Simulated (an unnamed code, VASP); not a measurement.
## NiHS2: VASP beside the unnamed code

```
Ni S H
1.0
     5.79285    0.00000    0.00000
     0.00000    5.12087    0.00000
     0.00000    0.00000    3.56840
Ni S H
2 4 2
Direct
  0.00000 0.26170 0.00000
  0.50000 0.73830 0.50000
  0.37880 0.48140 0.00000
  0.87880 0.51860 0.50000
  0.67080 0.01420 0.00000
  0.17080 0.98580 0.50000
  0.52750 0.21100 0.00000
  0.02750 0.78900 0.50000
```

Alike in both runs: task single point; functional r2SCAN; k mesh 3 × 4 × 5; occupations methfessel-paxton of order 1, width 0.0116 eV; no spin polarisation; Hubbard terms Ni d U = 4.25 eV.

```csv
,VASP,unnamed code
version,VASP 6.6.1,unnamed code
potentials or method,"VASP PAW PBE potentials, release 64 (Ni, S, H), cutoff 520 eV",PAW plane waves
valence electrons in the cell,46,62
```

The unnamed code gave:

| Quantity | Value |
| --- | --- |
| pressure (GPa) | 2.2 |
| traceless stress, the component that is largest in VASP (GPa) | -10.41 |
| rms of the force components (eV/Å) | 1.758 |

Problem. Which values does VASP return?

Solution. Pressure (GPa): 0.9; traceless stress, the component that is largest in VASP (GPa): -10.70; rms of the force components (eV/Å): 1.755.

VASP's potentials were made for PBE, not for r2SCAN. The programs project onto different local orbitals, so the same U acts differently, and such runs can settle in different states. Atom by atom the forces differ by 0.051 eV/Å (rms over components). VASP's potentials hold 46 valence electrons a cell and the unnamed code's 62, so a difference there can come from the potentials and not from the codes. The unnamed code's warnings: filled band counts differ across k points.

The k mesh is coarse, so the values compare programs but aren't converged.
